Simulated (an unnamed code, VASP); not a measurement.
Two plane-wave programs on BN

The input INCAR:

```
SYSTEM = BN
ALGO = Normal ; DIPOL = 0.5 0.5 0.500
EDIFF = 1E-6 ; ENCUT = 520
GGA_COMPAT = .FALSE. ; IDIPOL = 3
ISIF = 2 ; ISMEAR = 0
LASPH = .TRUE. ; LCHARG = .TRUE.
LDIPOL = .TRUE. ; LELF = .TRUE.
LREAL = .FALSE. ; LVACPOTAV = .TRUE.
LVHAR = .TRUE. ; LWAVE = .FALSE.
NBANDS = 11 ; NELM = 120
NELMDL = -8 ; PREC = Accurate
SIGMA = 0.02
```

KPOINTS

```
k-points
0
G
  12 12 1
  0 0 0
```

The input POSCAR:

```
BN
1.0
    2.3970000000      0.0000000000      0.0000000000
   -1.1985000000      2.0758628929      0.0000000000
    0.0000000000      0.0000000000     28.0000000000
B N
1 1
Direct
    0.3333333333      0.6666666667      0.5000000000
    0.6666666667      0.3333333333      0.5000000000
```

Input for the unnamed code:

```yaml
crystal:
  lattice:
    - [2.397, 0.0, 0.0]
    - [-1.1985, 2.0758628929, 0.0]
    - [0.0, 0.0, 28.0]
  atoms:
    - { symbol: B, position: [0.3333333333, 0.6666666667, 0.5] }
    - { symbol: "N", position: [0.6666666667, 0.3333333333, 0.5] }
  periodic: [true, true, false]
basis:
  ecutwfc: 420
kpoints:
  mp_grid: { grid: [12, 12, 1] }
hamiltonian:
  xc: lda
scf:
  occupations: { method: gaussian, width: 0.02 }
output:
  forces: true
  stress: true
  eigenvalues: true
  write_density: true
  write_potential: true
  elf: true
  volumetric_format: npy
```

Alike in both runs: task single point; functional LDA; k mesh 12 × 12 × 1; occupations gaussian, width 0.02 eV; no spin polarisation.

|  | VASP | unnamed code |
| --- | --- | --- |
| version | VASP 6.6.1 | unnamed code |
| potentials or method | VASP PAW LDA potentials, release 64 (B, N), cutoff 520 eV | scalar-relativistic, plane waves, PAW |
| valence electrons in the cell | 8 | 8 |

|  | VASP | unnamed code | unnamed code less VASP |
| --- | --- | --- | --- |
| gap on the k mesh at the Fermi level (eV) | 4.65 | 4.66 | +0.009 |
| least direct gap on the mesh (eV) | 4.87 | 4.89 | +0.012 |

LDA's correlation is that of Perdew and Zunger in VASP and of Perdew and Wang (1992) in the unnamed code. The unnamed code's warnings: xc potential rough in thin density.

Run times:

- unnamed code: 2.2 s of wall time on 1 thread of an Intel Xeon 6975P-C (Granite Rapids), started by `dft run input.yaml --threads 1 --pin off --max-ram 3072MiB --backend cpu --events-out ev --progress --plain --runs-dir out`.

Each time is that of a single run on a host shared with other jobs, which can slow it. A run may also have computed things that aren't shown. The unnamed code was a development build. These times show the scale of the cost.
